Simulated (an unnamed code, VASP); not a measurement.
One calculation of Be, two programs

```xyz
2
Lattice="2.2646 0.0000 0.0000 -1.1323 1.9612 0.0000 0.0000 0.0000 3.5613" Properties=species:S:1:pos:R:3 pbc="T T T"
Be    0.0000    1.3075    0.8903
Be    1.1323    0.6537    2.6709
```

Alike in both runs: task single point; functional r2SCAN; k mesh 16 × 16 × 9; no spin polarisation.

|  | VASP | unnamed code |
| --- | --- | --- |
| version | VASP 6.6.1 | unnamed code |
| potentials or method | VASP PAW PBE potentials, release 64 (Be) | plane waves (500 eV) with PAW, scalar-relativistic |
| plane-wave cutoff (eV) | 520 | 500 |
| occupations | methfessel-paxton of order 1, width 0.2 eV | cold, width 0.2 eV |
| valence electrons in the cell | 4 | 4 |

|  | VASP | unnamed code | unnamed code less VASP |
| --- | --- | --- | --- |
| pressure (GPa) | 0.2 | 0.0 | -0.20 |
| traceless stress, the component that is largest in VASP (GPa) | 0.00 | -0.09 | -0.087 |

VASP's potentials were made for PBE, not for r2SCAN.

How long it took:

|  | VASP | unnamed code |
| --- | --- | --- |
| wall time | not given | 1.3 s |
| run on | 1 core | 2 threads |
| processor | Intel Xeon Platinum 8488C (Sapphire Rapids) | Arm Neoverse V1 |
| launch command | `mpirun -np 1 vasp_std > vasp.out` | `dft run input.yaml --threads 2 --pin off --max-ram 5120MiB --backend cpu --events-out ev --progress --plain --runs-dir out` |

Each time is that of a single run on a host shared with other jobs, which can slow it. A time includes anything else that the run computed. The unnamed code was a development build.
